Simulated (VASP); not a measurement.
Set up this calculation in VASP 6.6.1, as the native input.

| Property | Result |
| --- | --- |
| Task | single point |
| Functional | r2SCAN |
| Potentials or basis | VASP PAW PBE potentials, release 64 (As, Al) |
| Cutoff | 550 eV |
| k mesh | 8 × 8 × 8 |
| Occupations | fermi-dirac, width 0.05 eV |
| Spin | no spin polarisation |
| Dipole correction | no |
| Further INCAR settings | ALGO = Normal; EDIFF = 1e-06; NBANDS = 11 |

The system is AlAs.

```
CELL_PARAMETERS angstrom
0.00000 2.79215 2.79215
2.79215 0.00000 2.79215
2.79215 2.79215 0.00000
ATOMIC_POSITIONS crystal
As 0.75000 0.75000 0.75000
Al 0.00000 0.00000 0.00000
```

These files were run (other wordings do the same):

POSCAR

```
AlAs
1.0
    0.0000000000      2.7921466621      2.7921466621
    2.7921466621      0.0000000000      2.7921466621
    2.7921466621      2.7921466621      0.0000000000
As Al
1 1
Direct
    0.7500000000      0.7500000000      0.7500000000
    0.0000000000      0.0000000000      0.0000000000
```

INCAR.step1

```
SYSTEM = AlAs
  ALGO = Normal
  EDIFF = 1E-5
  ENCUT = 550
  GGA = PE
  GGA_COMPAT = .False.
  ISMEAR = -1
  LASPH = .True.
  LCHARG = .False.
  LREAL = .False.
  LWAVE = .True.
  NBANDS = 11
  NELM = 120
  PREC = Accurate
  SIGMA = 0.05
```

INCAR.step2

```
SYSTEM = AlAs
  ALGO = Normal
  EDIFF = 1E-6
  ENCUT = 550
  GGA_COMPAT = .False.
  ISIF = 2
  ISMEAR = -1
  ISTART = 1
  LASPH = .True.
  LCHARG = .False.
  LMIXTAU = .True.
  LREAL = .False.
  LWAVE = .False.
  METAGGA = R2SCAN
  NBANDS = 11
  NELM = 120
  PREC = Accurate
  SIGMA = 0.05
```

KPOINTS

```
k-points
0
Gamma
  8 8 8
  0 0 0
```

Potentials or basis: VASP PAW PBE potentials, release 64 (As, Al).

Run with:

```console
$ cat potpaw_PBE.64/As/POTCAR potpaw_PBE.64/Al/POTCAR > POTCAR
$ cp INCAR.step1 INCAR
$ mpirun -np 1 vasp_std > vasp.out
$ cp INCAR.step2 INCAR
$ mpirun -np 1 vasp_std > vasp.out
```

Results of the run:

```
Pressure               : 4.2 GPa
Band gap on the k mesh : 1.73 eV, indirect (least direct gap 3.06 eV)
```

Caveat: the PAW data sets were made with another functional, which shifts forces and pressure a little.

It took 33 s on 1 thread of Intel(R) Xeon(R) 6975P-C (Granite Rapids) (shared host), peak memory 0.17 GiB.
